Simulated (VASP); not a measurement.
# Mg16HO16 (a cell with a defect) in VASP: notebook

The runs below take Mg16HO16 (a cell with a defect) through single point, with PBE.

Everything below comes from runs of VASP 6.6.1. Logs are shortened: lines on timing, memory, paths and dates and some standing lists are left out, and cuts for length are marked.

## (1) The cell of the first run

The cell holds a defect, 33 atoms: a = 7.369 Å, b = 7.369 Å, c = 7.369 Å, α = 109.47°, β = 109.47°, γ = 109.47°.

## (2) Single point, PBE

Contents of INCAR:

```
PREC = Accurate
ENCUT = 520
EDIFF = 1E-6
ISMEAR = -1
SIGMA = 0.01
LREAL = Auto
LASPH = T
NELM = 120
ALGO = Normal
ISIF = 2
LWAVE = F
LCHARG = T
GGA = PE
LELF = T
LVHAR = T
NELECT = 128.0
NBANDS = 86
GGA_COMPAT = F
```

Contents of KPOINTS:

```
regular mesh
0
Gamma
  1 1 1
```

Contents of POSCAR:

```
Mg16HO16
1.0
   -4.2543812300      4.2543812300      4.2543812300
    4.2543812300     -4.2543812300      4.2543812300
    4.2543812300      4.2543812300     -4.2543812300
Mg O H
16 16 1
Direct
    0.0049866241      0.0049275086      0.0063371143
    0.0050365726      0.2565556402      0.7544251036
    0.0017861587      0.5033321849      0.5047399102
    0.0017546617      0.7549048443      0.2527791803
    0.2566107598      0.0049727560      0.7544194623
    0.2469724604      0.2469114645      0.5028128380
    0.2259071174      0.5033311272      0.2401694735
    0.2518131174      0.7501096699      0.0012028776
    0.5033909479      0.0017329195      0.5047407329
    0.5033803705      0.2258021668      0.2401410322
    0.5033927108      0.5033354757      0.0063742525
    0.5033922407      0.7597539631      0.7592355563
    0.7549693660      0.0016933132      0.2527788277
    0.7501806555      0.2517582328      0.0012069910
    0.7598126085      0.5033315973      0.7592368491
    0.7809180279      0.7808691371      0.5176792772
    0.0080831966      0.0080233759      0.5052428035
    0.0026017885      0.2544909451      0.2539369280
   -0.0012853808      0.5033327726      0.0005667099
    0.0041787510      0.7552776365      0.7547238544
    0.2545475926      0.0025386771      0.2539325795
    0.2579574892      0.2578909695      0.0138492525
    0.2548960569      0.5033340653      0.7531565289
    0.2514429108      0.7521751876      0.5027791080
    0.5033929458     -0.0013548386      0.0005546047
    0.5033951788      0.2548396444      0.7531595846
    0.5033914180      0.5033366509      0.5050793250
    0.5034001149      0.7487748107      0.2592961092
    0.7553372221      0.0041252768      0.7547245596
    0.7522317176      0.2513837952      0.5027769926
    0.7488126540      0.5033345354      0.2593005752
    0.7518853688      0.7518250780      0.0016501812
    0.5034762717      0.5033452303      0.3717862633
```

Potentials or basis: VASP PAW PBE potentials, release 64 (Mg, O, H).

Command:

```bash
> cat potpaw_PBE.64/Mg/POTCAR potpaw_PBE.64/O/POTCAR potpaw_PBE.64/H/POTCAR > POTCAR
> mpirun -np 1 vasp_gam > vasp.out
```

OUTCAR:

```text
PREC = Accurate
   ENCUT = 520
   EDIFF = 1E-6
   ISMEAR = -1
   LREAL = Auto
   LASPH = T
   NELM = 120
   ISIF = 2
   GGA = PE
   NELECT = 128.0

 ion  position               nearest neighbor table
   1  0.005  0.005  0.006-  22 2.12  21 2.13  18 2.13  20 2.13  29 2.13  32 2.13  16 2.95  13 2.99
                             4 2.99   6 2.99  10 3.01   7 3.01  12 3.02  15 3.02  14 3.02   8 3.02
   2  0.005  0.257  0.754-  23 2.12  19 2.12  30 2.12  17 2.13  29 2.14  22 2.17  16 2.86   7 2.93
                            15 2.96   8 2.97   6 2.97   3 2.99  11 3.00  14 3.02  13 3.02   9 3.02
   3  0.002  0.503  0.505-  31 2.12  20 2.13  30 2.13  18 2.13  24 2.13  23 2.13   7 2.95   2 2.99
                             8 2.99  15 2.99  16 3.01  10 3.01  12 3.02   6 3.02  13 3.02   5 3.02
   4  0.002  0.755  0.253-  32 2.12  21 2.12  17 2.12  19 2.13  24 2.14  31 2.17   7 2.86  16 2.93
                             6 2.96  13 2.97  15 2.97   1 2.99  11 3.00   8 3.02   9 3.02   5 3.02
   5  0.257  0.005  0.754-  26 2.12  25 2.12  24 2.12  17 2.13  20 2.14  22 2.17  16 2.86  10 2.93
                            12 2.96  14 2.97   6 2.97   9 2.99  11 3.00   4 3.02   3 3.02   8 3.02
   6  0.247  0.247  0.503-  17 2.04  26 2.12  23 2.12  18 2.13  21 2.13  27 2.17  13 2.96   4 2.96
                             5 2.97   2 2.97   1 2.99   9 3.02   3 3.02  11 3.03  15 3.09  12 3.09
   7  0.226  0.503  0.240-  33 1.95  19 1.99  18 2.07  24 2.07  28 2.16  22 2.16  27 2.31   4 2.86
                            14 2.86   2 2.93   8 2.93   3 2.95   9 3.01   1 3.01  11 3.08   6 3.13
   8  0.252  0.750  0.001-  23 2.12  19 2.12  20 2.12  25 2.13  21 2.14  28 2.17  10 2.86   7 2.93
                            15 2.96   2 2.97  12 2.97   3 2.99  11 3.00   4 3.02   1 3.02   5 3.02
   9  0.503  0.002  0.505-  28 2.12  29 2.13  24 2.13  30 2.13  21 2.13  26 2.13  10 2.95   5 2.99
[... 10 lines left out ...]
                            12 2.96   5 2.97  15 2.97   9 2.99  11 3.00  13 3.02   2 3.02   1 3.02
  15  0.760  0.503  0.759-  19 2.04  26 2.12  32 2.12  20 2.13  30 2.13  27 2.17   2 2.96   8 2.96
                             4 2.97  14 2.97   3 2.99   1 3.02   9 3.02  11 3.03   6 3.09  12 3.09
  16  0.781  0.781  0.518-  33 1.95  17 1.99  29 2.07  20 2.07  28 2.16  31 2.16  27 2.31   2 2.86
                             5 2.86  13 2.93   4 2.93   1 2.95   9 3.01   3 3.01  11 3.08  12 3.13
  17  0.008  0.008  0.505-  16 1.99   6 2.04  13 2.12   4 2.12   5 2.13   2 2.13
  18  0.003  0.254  0.254-   7 2.07  13 2.12   1 2.13   3 2.13   6 2.13  14 2.14
  19  0.999  0.503  0.001-   7 1.99  15 2.04   8 2.12   2 2.12   4 2.13  14 2.13
  20  0.004  0.755  0.755-  16 2.07   8 2.12   3 2.13   1 2.13  15 2.13   5 2.14
  21  0.255  0.003  0.254-  10 2.07   4 2.12   1 2.13   9 2.13   6 2.13   8 2.14
  22  0.258  0.258  0.014-  11 2.12   1 2.12  10 2.16   7 2.16   5 2.17   2 2.17
  23  0.255  0.503  0.753-   8 2.12   2 2.12  12 2.12   6 2.12   3 2.13  11 2.13
  24  0.251  0.752  0.503-   7 2.07   5 2.12   9 2.13   3 2.13  12 2.13   4 2.14
  25  0.503  0.999  0.001-  10 1.99  12 2.04   5 2.12  14 2.12  13 2.13   8 2.13
  26  0.503  0.255  0.753-   5 2.12  14 2.12  15 2.12   6 2.12   9 2.13  11 2.13
  27  0.503  0.503  0.505-  33 0.98  12 2.17   6 2.17  15 2.17   7 2.31  16 2.31  10 2.31
  28  0.503  0.749  0.259-  11 2.12   9 2.12   7 2.16  16 2.16  13 2.17   8 2.17
  29  0.755  0.004  0.755-  16 2.07  14 2.12   9 2.13   1 2.13  12 2.13   2 2.14
  30  0.752  0.251  0.503-  10 2.07   2 2.12   3 2.13   9 2.13  15 2.13  13 2.14
  31  0.749  0.503  0.259-  11 2.12   3 2.12  10 2.16  16 2.16   4 2.17  14 2.17
  32  0.752  0.752  0.002-  13 2.12   4 2.12  15 2.12  12 2.12   1 2.13  11 2.13
  33  0.503  0.503  0.372-  27 0.98  16 1.95  10 1.95   7 1.95

  LATTYP: Found a body centered cubic cell.
 ALAT       =     8.5087624600

  Lattice vectors:

 A1 = (  -4.2543812300,   4.2543812300,   4.2543812300)
 A2 = (   4.2543812300,  -4.2543812300,   4.2543812300)
 A3 = (   4.2543812300,   4.2543812300,  -4.2543812300)

Analysis of symmetry for initial positions (statically):
=====================================================================
 Subroutine PRICEL returns:
 Original cell was already a primitive cell.

 Routine SETGRP: Setting up the symmetry group for a
 body centered cubic supercell.

 Subroutine GETGRP returns: Found  1 space group operations
 (whereof  1 operations were pure point group operations)
 out of a pool of 48 trial point group operations.

The static configuration has the point symmetry C_1 .

Analysis of symmetry for dynamics (positions and initial velocities):
=====================================================================
 Subroutine PRICEL returns:
 Original cell was already a primitive cell.

 Routine SETGRP: Setting up the symmetry group for a
 body centered cubic supercell.

 Subroutine GETGRP returns: Found  1 space group operations
 (whereof  1 operations were pure point group operations)
 out of a pool of 48 trial point group operations.

[... 98 lines left out ...]

 Generating k-lattice:

  Cartesian coordinates                     Fractional coordinates (reciprocal lattice)
     0.000000000  0.117525904  0.117525904     1.000000000  0.000000000  0.000000000
     0.117525904  0.000000000  0.117525904     0.000000000  1.000000000  0.000000000
     0.117525904  0.117525904  0.000000000     0.000000000  0.000000000  1.000000000

  Length of vectors
     0.166206727  0.166206727  0.166206727

  Shift w.r.t. Gamma in fractional coordinates (k-lattice)
     0.000000000  0.000000000  0.000000000

 Subroutine IBZKPT returns following result:
 ===========================================

 Found      1 irreducible k-points:

 Following reciprocal coordinates:
            Coordinates               Weight
  0.000000  0.000000  0.000000      1.000000
   k-points           NKPTS =      1   k-points in BZ     NKDIM =      1   number of bands    NBANDS=     86
   number of dos      NEDOS =    301   number of ions     NIONS =     33
   total plane-waves  NPLWV = 175616
   dimension x,y,z NGX =    56 NGY =   56 NGZ =   56
   dimension x,y,z NGXF=   112 NGYF=  112 NGZF=  112
   ions per type =              16  16   1
   NGX,Y,Z   is equivalent  to a cutoff of  12.63, 12.63, 12.63 a.u.
   NGXF,Y,Z  is equivalent  to a cutoff of  25.27, 25.27, 25.27 a.u.
 SYSTEM =  unknown system
   PREC   = accura    normal or accurate (medium, high low for compatibility)
   ISTART =      0    job   : 0-new  1-cont  2-samecut
   ICHARG =      2    charge: 1-file 2-atom 10-const
   ISPIN  =      1    spin polarized calculation?
   LNONCOLLINEAR =      F non collinear calculations
   LSORBIT =      F    spin-orbit coupling
   LASPH  =      T    aspherical Exc in radial PAW
   ENCUT  =  520.0 eV  38.22 Ry    6.18 a.u.  13.70 13.70 13.70*2*pi/ulx,y,z
   NELM   =    120;   NELMIN=  2; NELMDL= -5     # of ELM steps
   EDIFF  = 0.1E-05   stopping-criterion for ELM
   LREAL  =      T    real-space projection
   EDIFFG = 0.1E-04   stopping-criterion for IOM
   NSW    =      0    number of steps for IOM
   IBRION =     -1    ionic relax: 0-MD 1-quasi-New 2-CG
   NFREE  =      0    steps in history (QN), initial steepest desc. (CG)
   ISIF   =      2    stress and relaxation
   ISYM   =      2    0-nonsym 1-usesym 2-fastsym
   POTIM  = 0.5000    time-step for ionic-motion
   TEBEG  =    0.0;   TEEND  =   0.0 temperature during run
   PSTRESS=    0.0 pullay stress
   NELECT =     128.0000    total number of electrons
   NUPDOWN=      -1.0000    fix difference up-down
   EMIN   =  10.00;   EMAX   =-10.00  energy-range for DOS
   EFERMI =   0.00;   METHOD = LEGACY
   ISMEAR =    -1;   SIGMA  =   0.01  broadening in eV -4-tet -1-fermi 0-gaus
   EFERMI_NEDOS =   21; number of points for ismear=-14 and -15
   IALGO  =     38    algorithm
   IMIX   =      4    mixing-type and parameters
     AMIX     =   0.40;   BMIX     =  1.00
     AMIX_MAG =   1.60;   BMIX_MAG =  1.00
  volume/ion in A,a.u.               =       9.33        62.99
  Fermi-wavevector in a.u.,A,eV,Ry     =   1.221673  2.308628 20.306500  1.492486
  Thomas-Fermi vector in A             =   2.356847
   LORBIT       =      0    0 simple, 1 ext, 2 COOP (PROOUT), +10 PAW based schemes
   GGA     = PE    functional components
   LHFCALC =     F    Hartree Fock is set to
   AEXX    =    0.0000 exact exchange contribution
   IVDW    =     0    specifies the selected vdW correction
   LEPSILON=     F    determine dielectric tensor
   LRPA    =     F    only Hartree local field effects (RPA)
 non-spin polarized calculation
  energy-cutoff  :      520.00
  volume of cell :      308.01
 maximum number of plane-waves:      4196
 NGX is ok and might be reduce to    54

 number of electron     128.0000004 magnetization

 Free energy of the ion-electron system (eV)
  ---------------------------------------------------
  ext. energy  EPLUGINS =         0.00000000
  ---------------------------------------------------
  free energy    TOTEN  =      -197.00163045 eV

  energy without entropy =     -197.00163045  energy(sigma->0) =     -197.00163045

 E-fermi :   3.3383     XC(G=0): -10.9187

 val. band max:        3.0404079550   @ k =   0.0000   0.0000   0.0000
 cond. band min:       7.3056993921   @ k =   0.0000   0.0000   0.0000
 fundamental gap:      4.2652914371
 Fermi energy:         3.3382873595

 k-point     1 :       0.0000    0.0000    0.0000
  band No.  band energies     occupation
      1     -16.6204      2.00000
      2     -13.9366      2.00000
      3     -13.1543      2.00000
      4     -13.1542      2.00000
      5     -12.8352      2.00000
      6     -12.8351      2.00000
[... 68 lines left out ...]
     75      12.1921      0.00000
     76      12.2334      0.00000
 [bands above 76 left out]

------------------------ aborting loop because EDIFF is reached ----------------------------------------

  FORCE on cell =-STRESS in cart. coord.  units (eV):
  Direction    XX          YY          ZZ          XY          YZ          ZX
  --------------------------------------------------------------------------------------
  -------------------------------------------------------------------------------------
  Total       -5.6913177     -5.6972901     -5.6941524     -1.7560274      1.7725062      1.7770810
  in kB      -29.6042601    -29.6353262    -29.6190049     -9.1342450      9.2199621      9.2437589
  external PRESSURE =     -29.6195304 kB  Pullay stress =       0.0000000 kB

 VOLUME and BASIS-vectors are now :
 -----------------------------------------------------------------------------
  energy-cutoff  :      520.00
  volume of cell :      308.01
      direct lattice vectors                 reciprocal lattice vectors
    -4.254381230  4.254381230  4.254381230     0.000000000  0.117525904  0.117525904
     4.254381230 -4.254381230  4.254381230     0.117525904  0.000000000  0.117525904
     4.254381230  4.254381230 -4.254381230     0.117525904  0.117525904  0.000000000

 POSITION                                       TOTAL-FORCE (eV/Angst)
 -----------------------------------------------------------------------------------
      0.02671      0.02721      0.01522        -0.001379     -0.001342     -0.005422
      4.27967      2.13955     -2.09670        -0.001409     -0.004361     -0.001108
      4.28112      0.01359      0.00161        -0.001115      0.004151      0.001016
      4.27961     -2.12877      2.14370        -0.000686      0.000501      0.002624
      2.13902      4.28015     -2.09671        -0.004552     -0.001364     -0.001159
      2.13890      2.13942     -0.03799         0.002335      0.002128     -0.001121
[... 25 lines left out ...]
      0.00676      0.00728      6.39034        -0.003180     -0.003455     -0.004430
      1.58116      1.58228      2.70168        -0.071549     -0.072341      0.071732
 -----------------------------------------------------------------------------------
    total drift:                               -0.007451     -0.006808     -0.001596

  FREE ENERGIE OF THE ION-ELECTRON SYSTEM (eV)
  ---------------------------------------------------
  free  energy   TOTEN  =      -197.0016304524 eV

  energy  without entropy=     -197.0016304524  energy(sigma->0) =     -197.00163045
```

Run time: 65 s. Hardware: 1 thread of Intel Xeon 8481C, shared host; peak memory 0.41 GiB.

What came out:

| Property | Result |
| --- | --- |
| Free energy | -197.0016 eV |
| Largest force | 0.132 eV/Å |

Forces in eV/Å, atoms in the order of the input:
```
Mg  -0.001 -0.001 -0.005
Mg  -0.001 -0.004 -0.001
Mg  -0.001  0.004  0.001
Mg  -0.001  0.001  0.003
Mg  -0.005 -0.001 -0.001
Mg   0.002  0.002 -0.001
Mg   0.004 -0.016 -0.005
Mg   0.001 -0.004  0.000
Mg   0.004 -0.001  0.001
Mg  -0.015  0.004 -0.005
Mg  -0.006 -0.006  0.005
Mg   0.004  0.002 -0.004
Mg   0.001  0.000  0.003
Mg  -0.004  0.001 -0.001
Mg   0.002  0.004 -0.004
Mg   0.003  0.004  0.016
O   -0.001 -0.001  0.000
O    0.001  0.003  0.005
O    0.002 -0.002 -0.001
O    0.002 -0.004 -0.002
O    0.002  0.002  0.005
O    0.008  0.007  0.002
O   -0.002  0.004  0.004
O   -0.005  0.001  0.000
O   -0.002  0.003 -0.001
O    0.004 -0.001  0.003
O    0.077  0.077 -0.075
O   -0.002  0.005 -0.004
O   -0.003  0.002 -0.002
O    0.002 -0.004  0.001
O    0.005 -0.002 -0.004
O   -0.003 -0.003 -0.004
H   -0.072 -0.072  0.072
```

Caveat: the k points lie up to 1.04 Å⁻¹ apart, too coarse for converged energies, forces and pressures; the cell carries a net charge on a neutralising background, which shifts energy and pressure; the cell is charged against a uniform background, so pressure and absolute levels hang on convention.

## (3) Single point, PBE

Contents of INCAR:

```
ALGO = Normal
EDIFF = 1E-6
ENCUT = 520
GGA = PE
GGA_COMPAT = False
ISIF = 2
ISMEAR = -1
LASPH = True
LCHARG = True
LELF = True
LREAL = Auto
LVHAR = True
LWAVE = False
NBANDS = 86
NELECT = 128.0
NELM = 120
PREC = Accurate
SIGMA = 0.01
```

Contents of KPOINTS:

```
k-points
0
Gamma
  1 1 1
```

Contents of POSCAR:

```
Mg16HO16
1.0
   -4.2543812300      4.2543812300      4.2543812300
    4.2543812300     -4.2543812300      4.2543812300
    4.2543812300      4.2543812300     -4.2543812300
Mg O H
16 16 1
Direct
    0.0020447157      0.0090312781      0.0090681812
    0.0039558044      0.2560909427      0.7545708357
    0.0168468682      0.4899690195      0.4900183804
    0.0039525137      0.7545328748      0.2561373655
    0.2584677866      0.0090136492      0.7526199057
    0.2536187854      0.2509924340      0.5026038769
    0.2535956328      0.5025593346      0.2510119433
    0.2584594423      0.7525799469      0.0090450286
    0.5003796992      0.0042008459      0.5026018790
    0.5055229853      0.2561102170      0.2561524088
    0.5003831074      0.5025689717      0.0042270542
    0.5055614163      0.7544680005      0.7545051387
    0.7519933751      0.0042182397      0.2510149990
    0.7519939627      0.2509925515      0.0042353985
    0.7393334847      0.4898250503      0.7674852872
    0.7392789527      0.7674744748      0.4898426792
    0.0020361363      0.0045274504      0.5037846597
    0.0044606957      0.2503800065      0.2504085653
    0.0020407198      0.5037551607      0.0045603577
    0.0042016686      0.7547435988      0.7547780338
    0.2523700726      0.0029582445      0.2514793438
    0.2523800623      0.2514467891      0.0029892714
    0.2539425692      0.5037267194      0.7525971056
    0.2539523239      0.7525685468      0.5037662081
    0.5008030275      0.0029003043      0.0029299208
    0.4997724428      0.2503364044      0.7550888899
    0.5133348146      0.5091748677      0.5092047193
    0.4997469397      0.7550405867      0.2503446312
    0.7531542960      0.0045434339      0.7526020417
    0.7585072483      0.2636389264      0.5091418429
    0.7585313411      0.5091286800      0.2637337698
    0.7531527681      0.7525577345      0.0045779865
    0.8705724287      0.6215407969      0.6214507721
```

Potentials or basis: VASP PAW PBE potentials, release 64 (Mg, O, H).

Command:

```bash
> cat potpaw_PBE.64/Mg/POTCAR potpaw_PBE.64/O/POTCAR potpaw_PBE.64/H/POTCAR > POTCAR
> mpirun -np 1 vasp_gam > vasp.out
```

It took 61 s on 1 thread of Intel Xeon 8481C, shared host; peak memory 0.41 GiB.

It converged, with:

| Item | Value |
| --- | --- |
| Free energy | -197.0018 eV |
| Largest force | 0.120 eV/Å |

Forces on the atoms (eV/Å):
```
Mg   0.000  0.000  0.000
Mg  -0.001  0.002 -0.001
Mg  -0.008  0.001  0.002
Mg   0.000 -0.001  0.002
Mg   0.002  0.001 -0.001
Mg   0.001  0.000 -0.005
Mg   0.001 -0.005  0.000
Mg   0.002 -0.001  0.002
Mg  -0.002  0.002 -0.003
Mg  -0.006 -0.003 -0.002
Mg  -0.002 -0.002  0.002
Mg   0.008 -0.001 -0.001
Mg  -0.004  0.000 -0.001
Mg  -0.004  0.000 -0.001
Mg   0.005  0.005 -0.006
Mg   0.004 -0.006  0.006
O    0.001 -0.001 -0.002
O   -0.004  0.003  0.002
O    0.001 -0.002 -0.001
O    0.070  0.069  0.068
O   -0.001 -0.001  0.003
O   -0.001  0.003 -0.001
O   -0.001 -0.003  0.001
O   -0.001  0.001 -0.004
O    0.004  0.001  0.000
O    0.001  0.000 -0.003
O    0.001 -0.002 -0.002
O    0.001 -0.003  0.000
O   -0.004  0.002  0.000
O    0.002 -0.003  0.005
O    0.002  0.003 -0.002
O   -0.003  0.000  0.003
H   -0.064 -0.060 -0.061
```

Levels at points of the mesh, in eV from the Fermi level:
| k point | band 62 | band 63 | band 64 | band 65 | band 66 | band 67 |
| --- | --- | --- | --- | --- | --- | --- |
| (0.00, 0.00, 0.00) | -0.35 | -0.30 | -0.30 | 3.96 | 7.08 | 8.54 |

Caveat: the k points lie up to 1.04 Å⁻¹ apart, too coarse for converged energies, forces and pressures; the cell carries a net charge on a neutralising background, which shifts energy and pressure; the cell is charged against a uniform background, so pressure and absolute levels hang on convention.
